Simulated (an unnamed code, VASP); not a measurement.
## One calculation of Mg2As, two programs

The input INCAR:

```
PREC     = Accurate       # precision mode
ENCUT    = 520            # plane-wave cutoff, eV
EDIFF    = 1E-7           # SCF threshold, eV
ISMEAR   = -1             # smearing method
SIGMA    = 0.05           # smearing width, eV
LREAL    = F              # projectors in reciprocal space
LASPH    = T              # aspherical terms in the spheres
NELM     = 60             # most SCF steps
ALGO     = Fast           # electronic algorithm
ISIF     = 2              # what is computed and relaxed
LWAVE    = F              # write WAVECAR
LCHARG   = T              # write CHGCAR
GGA      = PE             # functional
LELF     = T              # ELF
LVHAR    = T            
NBANDS   = 18             # bands
```

KPOINTS

```
regular mesh
0
Gamma
  7 7 6
```

File POSCAR:

```
Mg2As
1.0
    2.1111390000     -8.6247690000      0.0000000000
    2.1111390000      8.6247690000      0.0000000000
    0.0000000000      0.0000000000      4.5861830000
As Mg
2 4
Direct
    0.6468130000      0.3263940000      0.2422100000
    0.3341810000      0.6652700000      0.7522100000
    0.0603820000      0.9336210000      0.2518870000
    0.2568210000      0.7244720000      0.2539770000
    0.7397960000      0.2662420000      0.7577450000
    0.9306610000      0.0601580000      0.7608980000
```

File input.yaml:

```yaml
crystal:
  lattice:
    - [2.111139, -8.624769, 0.0]
    - [2.111139, 8.624769, 0.0]
    - [0.0, 0.0, 4.586183]
  atoms:
    - { symbol: As, position: [0.646813, 0.326394, 0.24221] }
    - { symbol: As, position: [0.334181, 0.66527, 0.75221] }
    - { symbol: Mg, position: [0.060382, 0.933621, 0.251887] }
    - { symbol: Mg, position: [0.256821, 0.724472, 0.253977] }
    - { symbol: Mg, position: [0.739796, 0.266242, 0.757745] }
    - { symbol: Mg, position: [0.930661, 0.060158, 0.760898] }
hamiltonian:
  xc: pbe
  pseudopotentials: { kind: paw }
kpoints:
  mp_grid: { grid: [7, 7, 6] }
scf:
  occupations: { method: fermi_dirac, width: 0.05 }
output:
  forces: true
  stress: true
  eigenvalues: true
  write_density: true
  write_potential: true
  elf: true
  volumetric_format: npy
```

Change from the starting cell: atoms moved at random, drawn with an rms of 0.05 Å.

Alike in both runs: task single point; functional PBE; k mesh 7 × 7 × 6; occupations fermi-dirac, width 0.05 eV; no spin polarisation.

|  | VASP | unnamed code |
| --- | --- | --- |
| version | VASP 6.6.1 | unnamed code |
| potentials or method | VASP PAW PBE potentials, release 64 (As, Mg) | unnamed-code PAW |
| plane-wave cutoff (eV) | 520 | 420 |
| valence electrons in the cell | 18 | 70 |

The unnamed code gave:

```
gap on the k mesh at the Fermi level (eV)                     : none
pressure (GPa)                                                : -0.1
traceless stress, the component that is largest in VASP (GPa) : 0.66
rms of the force components (eV/Å)                            : 0.228
```

Task: Which values does VASP return?

Result: gap on the k mesh at the Fermi level (eV): none; pressure (GPa): -0.1; traceless stress, the component that is largest in VASP (GPa): 0.66; rms of the force components (eV/Å): 0.229.

Atom by atom the forces differ by 0.003 eV/Å (rms over components). A gap of «none» marks a metal or a gap that the smearing closes. The functional is the same, so the differences come from potentials, cutoffs and numerics. VASP's potentials hold 18 valence electrons a cell and the unnamed code's 70, so a difference there can come from the potentials and not from the codes.

Cost of the runs:

|  | VASP | unnamed code |
| --- | --- | --- |
| wall time | not given | 92 s |
| run on | 1 core | 2 threads |
| processor | Intel Xeon Platinum 8259CL (Skylake/Cascade Lake) | Intel Xeon at 2.5 GHz (Skylake/Cascade Lake) |
| launch command | `mpirun -np 1 vasp_std > vasp.out` | `dft run input.yaml --threads 2 --pin off --max-ram 5120MiB --backend cpu --events-out ev --progress --plain --runs-dir out` |

Each run was timed once on a host shared with other jobs, which can slow it. A run may also have computed things that aren't shown. The unnamed code was a development build. These times show the scale of the cost.
